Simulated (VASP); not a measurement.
LaTlCl4, 6 atoms in the cell. Symmetry: I4/mmm, No. 139, tetragonal system. The conventional cell has a = 5.174 Å, b = 5.174 Å, c = 14.652 Å, α = 90.00°, β = 90.00°, γ = 90.00°. Within 4.0 Å of La (site symmetry 4/mmm) lie 8 Cl at 3.08 Å and 4 Tl at 3.66 Å. Tl (site symmetry 4/mmm) has 8 Cl at 3.08 Å and 4 La at 3.66 Å within 4.0 Å. Within 4.0 Å of Cl (site symmetry 2mm) lie 2 La at 3.08 Å and 2 Tl at 3.08 Å and 6 Cl at 3.33 to 4.00 Å. The cell was generated, and may not be a known phase.

```yaml
Program: VASP 6.6.1
Task: single point
Functional: PBE
Potentials_or_basis: VASP PAW PBE potentials, release 64 (La, Tl_d, Cl)
Cutoff: 500 eV
k_mesh: 3 × 3 × 3
Occupations: gaussian, width 0.15 eV
Spin: no spin polarisation
Dipole_correction: no
Further_INCAR_settings: ALGO = Normal; EDIFF = 1e-06; NBANDS = 35
```

Potentials or basis: VASP PAW PBE potentials, release 64 (La, Tl_d, Cl).

Run with:

```bash
$ cat potpaw_PBE.64/La/POTCAR potpaw_PBE.64/Tl_d/POTCAR potpaw_PBE.64/Cl/POTCAR > POTCAR
$ mpirun -np 1 vasp_std > vasp.out
```

Hardware: 1 thread of Intel(R) Xeon(R) Processor (Emerald Rapids), on a shared host.

Problem. How long does it take, and how much memory?

Solution. It took 110 s on 1 thread of Intel(R) Xeon(R) Processor (Emerald Rapids), on a shared host, peak memory 0.51 GiB. Counts: scf iterations 14, k points 6.
